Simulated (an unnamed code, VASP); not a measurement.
**Two plane-wave programs on ZrS2**

File INCAR:

```
ALGO = Normal
DIPOL = 0.5 0.5 0.632
EDIFF = 1E-7
ENCUT = 520
GGA = PS
IDIPOL = 3
ISIF = 2
ISMEAR = 0
IVDW = 13
LASPH = True
LCHARG = False
LDIPOL = True
LREAL = False
LWAVE = False
NBANDS = 46
NELM = 100
PREC = Accurate
SIGMA = 0.04
```

The input KPOINTS:

```
k-points
0
Gamma
  6 6 1
```

The input POSCAR:

```
ZrS2
1.0
    6.3242736569      0.0000000000      0.0000000000
   -3.1621368284      5.4769816474      0.0000000000
    0.0000000000      0.0000000000     24.3000000000
S Zr
6 3
Direct
    0.6666670000      0.6666670000      0.5728118234
    0.3351347928      0.9981047880      0.5728021697
    1.0036783625      0.3350961741      0.5727959187
    0.3351595766      0.3318278589      0.6910356094
    1.0003568749      0.6666058038      0.6910337472
    0.6699507786      1.0014329176      0.6910350955
    0.3351492332      0.6666184166      0.6330071866
    0.0018233675     -0.0000365842      0.6315512004
    0.6684839673      0.3332829439      0.6314348816
```

Input for the unnamed code:

```yaml
crystal:
  lattice:
    - [6.3242736569, 0.0, 0.0]
    - [-3.1621368284, 5.4769816474, 0.0]
    - [0.0, 0.0, 24.3]
  atoms:
    - { symbol: S, position: [0.666667, 0.666667, 0.5728118234] }
    - { symbol: S, position: [0.3351347928, 0.998104788, 0.5728021697] }
    - { symbol: S, position: [1.0036783625, 0.3350961741, 0.5727959187] }
    - { symbol: Zr, position: [0.3351492332, 0.6666184166, 0.6330071866] }
    - { symbol: Zr, position: [0.0018233675, -3.65842e-05, 0.6315512004] }
    - { symbol: Zr, position: [0.6684839673, 0.3332829439, 0.6314348816] }
    - { symbol: S, position: [0.3351595766, 0.3318278589, 0.6910356094] }
    - { symbol: S, position: [1.0003568749, 0.6666058038, 0.6910337472] }
    - { symbol: S, position: [0.6699507786, 1.0014329176, 0.6910350955] }
basis:
  ecutwfc: 420
kpoints:
  mp_grid: { grid: [6, 6, 1] }
hamiltonian:
  xc: pbesol
  dispersion: d4
scf:
  occupations: { method: gaussian, width: 0.04 }
  n_extra_bands: 9
  max_iter: 160
output:
  forces: true
  eigenvalues: true
efield:
  axis: 3
  dipole_correction: true
```

Alike in both runs: task single point; functional PBEsol; dispersion D4; k mesh 6 × 6 × 1; occupations gaussian, width 0.04 eV; no spin polarisation.

```csv
,VASP,unnamed code
version,VASP 6.6.1,unnamed code
potentials or method,"VASP PAW PBE potentials, release 64 (S, Zr_sv), cutoff 520 eV","scalar-relativistic, plane waves, PAW"
valence electrons in the cell,72,72
```

VASP gave:

```
gap on the k mesh at the Fermi level (eV) : 1.11
least direct gap on the mesh (eV)         : 1.59
rms of the force components (eV/Å)        : 0.017
```

**Question.** Which values does the unnamed code return?

**Answer.** gap on the k mesh at the Fermi level (eV): 1.11; least direct gap on the mesh (eV): 1.58; rms of the force components (eV/Å): 0.016.

VASP's potentials were made for PBE, not for PBEsol. The unnamed code's warnings: near symmetry operation missed by atoms.

How long it took:

- unnamed code: 6.3 s of wall time on 8 threads of an Intel Xeon 6975P-C (Granite Rapids), started by `dft run input.yaml --threads 8 --pin off --max-ram 20480MiB --backend cpu --events-out ev --progress --plain --runs-dir out`.

Each run was timed once on a host shared with other jobs, which can slow it. A run may also have computed things that aren't shown. The unnamed code was a development build.
